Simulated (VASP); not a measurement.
## MgO: single point with LDA

Slab: MgO, a slab with vacuum.

```
Mg O
1.0
     3.33300    0.00000    0.00000
    -1.66650    2.88646    0.00000
     0.00000    0.00000   28.00000
Mg O
1 1
Direct
  0.33333 0.66667 0.50766
  0.66667 0.33333 0.49234
```

```yaml
Program: VASP 6.6.1
Task: single point
Functional: LDA
Potentials_or_basis: VASP PAW LDA potentials, release 64 (Mg, O)
Cutoff: 520 eV
k_mesh: 9 × 9 × 1
Occupations: gaussian, width 0.02 eV
Spin: no spin polarisation
Dipole_correction: yes
Further_INCAR_settings: ALGO = Normal; EDIFF = 1e-06; NBANDS = 11; NELMDL = -8
```

| Item | Value |
| --- | --- |
| Largest force | 2.340 eV/Å |
| Band gap on the k mesh | 2.20 eV, indirect (least direct gap 2.32 eV) |

Forces in eV/Å, atoms in the order of the input:
```
Mg   0.000  0.000 -2.340
O    0.000  0.000  2.340
```

Levels at points of the mesh, in eV from the valence-band top:
```
           k point  band 1  band 2  band 3  band 4  band 5  band 6  band 7  band 8  band 9
(0.00, 0.00, 0.00)  -14.88   -1.17   -0.12   -0.12    2.20    4.30    4.80    5.67    6.62
```

Wall time 86 s on 1 thread of AMD EPYC 7R43 64-Core Processor (Zen 3), on a shared host, peak memory 0.29 GiB.
